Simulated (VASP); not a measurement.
A run of VASP 6.6.1 is set up as follows.

Contents of INCAR:

```
PREC = Accurate
ENCUT = 520
EDIFF = 1E-6
ISMEAR = -1
SIGMA = 0.05
LREAL = False
LASPH = True
NELM = 100
ALGO = Fast
ISIF = 2
LWAVE = False
LCHARG = True
GGA = PE
LELF = True
LVHAR = True
NBANDS = 13
```

File KPOINTS:

```
Automatic mesh
0
Gamma
  11 11 11
```

POSCAR

```
Be3Si
1.0
   -1.6941189034      1.6941189034      3.4001582608
    1.6941189034     -1.6941189034      3.4001582608
    1.6941189034      1.6941189034     -3.4001582608
Si Be
1 3
Direct
    0.0000000000      0.0000000000      0.0000000000
    0.5000000000      0.5000000000      0.0000000000
    0.2500000000      0.7500000000      0.5000000000
    0.7500000000      0.2500000000      0.5000000000
```

Potentials or basis: VASP PAW PBE potentials, release 64 (Si, Be).

The run is started by

```console
$ cat potpaw_PBE.64/Si/POTCAR potpaw_PBE.64/Be/POTCAR > POTCAR
$ mpirun -np 1 vasp_std > vasp.out
```

Q: Estimate the band gap on the k mesh.

A: Zero (bands 5 and 6 overlap by 5.16 eV).

Q: What does it give for the pressure?

A: 1.4 GPa.

Stress tensor (GPa, compression positive):
```
1.46 0.00 0.00
0.00 1.46 0.00
0.00 0.00 1.35
```

Time and hardware: the PBE single point behind this (4 atoms in its input) took 44 s on one MPI rank of Intel Xeon Platinum 8259CL (Skylake/Cascade Lake). The host was shared with other jobs.
